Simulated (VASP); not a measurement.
# Al2Ru3 (P-3m1) in VASP: a series of runs, part 2 of 3

VASP 6.6.1.

### 3 Single point, PBE

This run uses another cell than the first one, of 17.70 Å³/atom.

Contents of INCAR:

```
PREC     = Accurate       # precision mode
ENCUT    = 500            # plane-wave cutoff, eV
EDIFF    = 1E-6           # SCF threshold, eV
ISMEAR   = 0              # smearing method
SIGMA    = 0.1            # smearing width, eV
LREAL    = F              # projectors in reciprocal space
LASPH    = T              # aspherical terms in the spheres
NELM     = 120            # most SCF steps
ALGO     = Normal         # electronic algorithm
ISIF     = 2              # what is computed and relaxed
LWAVE    = F              # write WAVECAR
LCHARG   = F              # write CHGCAR
GGA      = PE             # functional
NBANDS   = 32             # bands
GGA_COMPAT= F
```

Contents of KPOINTS:

```
regular mesh
0
Gamma
  6 6 4
```

Contents of POSCAR:

```
Al2Ru3
1.0
    4.0103816600      0.0000000000      0.0000000000
   -2.0051908300      3.4730924000      0.0000000000
    0.0000000000      0.0000000000      6.3526779100
Al Ru
2 3
Direct
    0.3333333300      0.6666666700      0.2230401600
    0.6666666700      0.3333333300      0.7769598400
    0.3333333300      0.6666666700      0.6300345700
    0.0000000000      0.0000000000      0.0000000000
    0.6666666700      0.3333333300      0.3699654300
```

Potentials or basis: VASP PAW PBE potentials, release 64 (Al, Ru_pv).

Run with:

```
$ cat potpaw_PBE.64/Al/POTCAR potpaw_PBE.64/Ru_pv/POTCAR > POTCAR
$ mpirun -np 1 vasp_std > vasp.out
```

OUTCAR:

```text
PREC = Accurate
   ENCUT = 500
   EDIFF = 1E-6
   ISMEAR = 0
   LREAL = F
   LASPH = T
   NELM = 120
   ISIF = 2
   GGA = PE

 ion  position               nearest neighbor table
   1  0.333  0.667  0.223-   5 2.50   5 2.50   5 2.50   3 2.59   4 2.71   4 2.71   4 2.71
   2  0.667  0.333  0.777-   3 2.50   3 2.50   3 2.50   5 2.59   4 2.71   4 2.71   4 2.71
   3  0.333  0.667  0.630-   2 2.50   2 2.50   2 2.50   1 2.59   5 2.84   5 2.84   5 2.84   4 3.30
                             4 3.30   4 3.30
   4  0.000  0.000  0.000-   1 2.71   2 2.71   2 2.71   1 2.71   2 2.71   1 2.71   3 3.30   5 3.30
                             5 3.30   3 3.30   3 3.30   5 3.30
   5  0.667  0.333  0.370-   1 2.50   1 2.50   1 2.50   2 2.59   3 2.84   3 2.84   3 2.84   4 3.30
                             4 3.30   4 3.30

  LATTYP: Found a hexagonal cell.
 ALAT       =     4.0103816600
 C/A-ratio  =     1.5840581891

  Lattice vectors:

 A1 = (   4.0103816600,   0.0000000000,   0.0000000000)
 A2 = (  -2.0051908300,   3.4730924000,   0.0000000000)
 A3 = (   0.0000000000,   0.0000000000,   6.3526779100)

Analysis of symmetry for initial positions (statically):
=====================================================================
 Subroutine PRICEL returns:
 Original cell was already a primitive cell.

 Routine SETGRP: Setting up the symmetry group for a
 hexagonal supercell.

 Subroutine GETGRP returns: Found 12 space group operations
 (whereof 12 operations were pure point group operations)
 out of a pool of 24 trial point group operations.

The static configuration has the point symmetry D_3d.

Analysis of symmetry for dynamics (positions and initial velocities):
=====================================================================
 Subroutine PRICEL returns:
 Original cell was already a primitive cell.

 Routine SETGRP: Setting up the symmetry group for a
 hexagonal supercell.

 Subroutine GETGRP returns: Found 12 space group operations
 (whereof 12 operations were pure point group operations)
 out of a pool of 24 trial point group operations.

The dynamic configuration has the point symmetry D_3d.

 Subroutine INISYM returns: Found 12 space group operations
 (whereof 12 operations are pure point group operations),
 and found     1 'primitive' translations

----------------------------------------------------------------------------------------

                                     Primitive cell

  volume of cell :      88.4828

  direct lattice vectors                    reciprocal lattice vectors
     4.010381660  0.000000000  0.000000000     0.249352826  0.143963921  0.000000000
    -2.005190830  3.473092400  0.000000000     0.000000000  0.287927842  0.000000000
     0.000000000  0.000000000  6.352677910     0.000000000  0.000000000  0.157413931

  length of vectors
     4.010381660  4.010381663  6.352677910     0.287927842  0.287927842  0.157413931

  position of ions in fractional coordinates (direct lattice)
     0.333333330  0.666666670  0.223040160
     0.666666670  0.333333330  0.776959840
     0.333333330  0.666666670  0.630034570
     0.000000000  0.000000000  0.000000000
     0.666666670  0.333333330  0.369965430

  ion indices of the primitive-cell ions
[... 30 lines left out ...]

 Found     24 irreducible k-points:

 Following reciprocal coordinates:
            Coordinates               Weight
  0.000000  0.000000  0.000000      1.000000
  0.166667  0.000000  0.000000      6.000000
  0.333333  0.000000  0.000000      6.000000
  0.500000  0.000000  0.000000      3.000000
  0.166667  0.166667  0.000000      6.000000
  0.333333  0.166667  0.000000     12.000000
[... 16 lines left out ...]
  0.333333  0.166667  0.500000     12.000000
  0.333333  0.333333  0.500000      2.000000
   k-points           NKPTS =     24   k-points in BZ     NKDIM =     24   number of bands    NBANDS=     32
   number of dos      NEDOS =    301   number of ions     NIONS =      5
   total plane-waves  NPLWV =  43200
   dimension x,y,z NGX =    30 NGY =   30 NGZ =   48
   dimension x,y,z NGXF=    60 NGYF=   60 NGZF=   96
   ions per type =               2   3
   NGX,Y,Z   is equivalent  to a cutoff of  12.44, 12.44, 12.56 a.u.
   NGXF,Y,Z  is equivalent  to a cutoff of  24.87, 24.87, 25.12 a.u.
 SYSTEM =  unknown system
   PREC   = accura    normal or accurate (medium, high low for compatibility)
   ISTART =      0    job   : 0-new  1-cont  2-samecut
   ICHARG =      2    charge: 1-file 2-atom 10-const
   ISPIN  =      1    spin polarized calculation?
   LNONCOLLINEAR =      F non collinear calculations
   LSORBIT =      F    spin-orbit coupling
   LASPH  =      T    aspherical Exc in radial PAW
   ENCUT  =  500.0 eV  36.75 Ry    6.06 a.u.   7.31  7.31 11.58*2*pi/ulx,y,z
   NELM   =    120;   NELMIN=  2; NELMDL= -5     # of ELM steps
   EDIFF  = 0.1E-05   stopping-criterion for ELM
   LREAL  =      F    real-space projection
   EDIFFG = 0.1E-04   stopping-criterion for IOM
   NSW    =      0    number of steps for IOM
   IBRION =     -1    ionic relax: 0-MD 1-quasi-New 2-CG
   NFREE  =      0    steps in history (QN), initial steepest desc. (CG)
   ISIF   =      2    stress and relaxation
   ISYM   =      2    0-nonsym 1-usesym 2-fastsym
   POTIM  = 0.5000    time-step for ionic-motion
   TEBEG  =    0.0;   TEEND  =   0.0 temperature during run
   PSTRESS=    0.0 pullay stress
   NELECT =      48.0000    total number of electrons
   NUPDOWN=      -1.0000    fix difference up-down
   EMIN   =  10.00;   EMAX   =-10.00  energy-range for DOS
   EFERMI =   0.00;   METHOD = LEGACY
   ISMEAR =     0;   SIGMA  =   0.10  broadening in eV -4-tet -1-fermi 0-gaus
   EFERMI_NEDOS =   21; number of points for ismear=-14 and -15
   IALGO  =     38    algorithm
   IMIX   =      4    mixing-type and parameters
     AMIX     =   0.40;   BMIX     =  1.00
     AMIX_MAG =   1.60;   BMIX_MAG =  1.00
  volume/ion in A,a.u.               =      17.70       119.42
  Fermi-wavevector in a.u.,A,eV,Ry     =   1.335167  2.523100 24.254713  1.782671
  Thomas-Fermi vector in A             =   2.463892
   LORBIT       =      0    0 simple, 1 ext, 2 COOP (PROOUT), +10 PAW based schemes
   GGA     = PE    functional components
   LHFCALC =     F    Hartree Fock is set to
   AEXX    =    0.0000 exact exchange contribution
   IVDW    =     0    specifies the selected vdW correction
   LEPSILON=     F    determine dielectric tensor
   LRPA    =     F    only Hartree local field effects (RPA)
 non-spin polarized calculation
 Gauss-broadening in eV      SIGMA  =   0.10
  energy-cutoff  :      500.00
  volume of cell :       88.48
 maximum number of plane-waves:      2280
 NGX is ok and might be reduce to    30
   NGX = 15   NGY = 15   NGZ = 23

 number of electron      48.0000004 magnetization

 Free energy of the ion-electron system (eV)
  ---------------------------------------------------
  ext. energy  EPLUGINS =         0.00000000
  ---------------------------------------------------
  free energy    TOTEN  =       -33.37736193 eV

  energy without entropy =      -33.33228338  energy(sigma->0) =      -33.35482266

 E-fermi :   7.2058     XC(G=0): -11.3145

 val. band max:        7.2036884076   @ k =   0.3333   0.1667   0.2500
 cond. band min:       7.2254560272   @ k =   0.3333   0.3333   0.5000
 fundamental gap:      0.0217676196
 Fermi energy:         7.2057715706

 k-point     1 :       0.0000    0.0000    0.0000
  band No.  band energies     occupation
      1     -34.7906      2.00000
      2     -34.7430      2.00000
      3     -34.7430      2.00000
      4     -34.6772      2.00000
      5     -34.6189      2.00000
      6     -34.6189      2.00000
[... 829 lines left out ...]
     31      13.0053      0.00000
     32      13.0053      0.00000

------------------------ aborting loop because EDIFF is reached ----------------------------------------

  FORCE on cell =-STRESS in cart. coord.  units (eV):
  Direction    XX          YY          ZZ          XY          YZ          ZX
  --------------------------------------------------------------------------------------
  -------------------------------------------------------------------------------------
  Total       -6.7335259     -6.7335259     -9.2870117      0.0000000      0.0000000     -0.0000000
  in kB     -121.9254135   -121.9254137   -168.1619344      0.0000000      0.0000000     -0.0000000
  external PRESSURE =    -137.3375872 kB  Pullay stress =       0.0000000 kB

 VOLUME and BASIS-vectors are now :
 -----------------------------------------------------------------------------
  energy-cutoff  :      500.00
  volume of cell :       88.48
      direct lattice vectors                 reciprocal lattice vectors
     4.010381660  0.000000000  0.000000000     0.249352826  0.143963921  0.000000000
    -2.005190830  3.473092400  0.000000000     0.000000000  0.287927842  0.000000000
     0.000000000  0.000000000  6.352677910     0.000000000  0.000000000  0.157413931

 POSITION                                       TOTAL-FORCE (eV/Angst)
 -----------------------------------------------------------------------------------
     -0.00000      2.31539      1.41690         0.000000      0.000000     -1.096191
      2.00519      1.15770      4.93578        -0.000000     -0.000000      1.096191
     -0.00000      2.31539      4.00241         0.000000     -0.000000     -0.417699
      0.00000      0.00000      0.00000         0.000000      0.000000     -0.000000
      2.00519      1.15770      2.35027        -0.000000      0.000000      0.417699
 -----------------------------------------------------------------------------------
    total drift:                               -0.000000      0.000000     -0.000000

  FREE ENERGIE OF THE ION-ELECTRON SYSTEM (eV)
  ---------------------------------------------------
  free  energy   TOTEN  =       -33.3773619271 eV

  energy  without entropy=      -33.3322833841  energy(sigma->0) =      -33.35482266
```

It took 1.7 min on 1 thread of Intel Xeon 8259CL, shared host; peak memory 0.22 GiB.

Results:

```yaml
Free_energy: -33.3774 eV
Pressure: -13.7 GPa
Largest_force: 1.096 eV/Å
Band_gap_on_the_k_mesh: zero (bands 24 and 25 overlap by 0.39 eV)
```

Forces on the atoms (eV/Å):
```
Al   0.000  0.000 -1.096
Al   0.000  0.000  1.096
Ru   0.000  0.000 -0.418
Ru   0.000  0.000  0.000
Ru   0.000  0.000  0.418
```

Levels at points of the mesh, in eV from the Fermi level:
```tsv
k point	band 20	band 21	band 22	band 23	band 24	band 25	band 26	band 27	band 28	band 29
(0.00, 0.00, 0.00)	-0.50	-0.50	-0.16	0.03	0.03	0.20	0.20	0.33	5.82	6.43
(0.50, 0.00, 0.00)	-1.05	-0.64	-0.60	-0.46	-0.36	-0.02	0.82	1.12	1.81	2.67
(0.00, 0.00, 0.50)	-1.06	-0.82	-0.67	-0.67	-0.33	1.13	1.13	1.46	5.42	6.17
(0.50, 0.00, 0.50)	-1.29	-0.72	-0.45	-0.38	-0.21	-0.03	0.24	0.51	2.07	4.20
```

Caveat: the cell stands under tension; forces of over 1 eV/Å act on the atoms, so gaps and moduli don't describe the material at rest.

(Continued in part 3 of 3.)
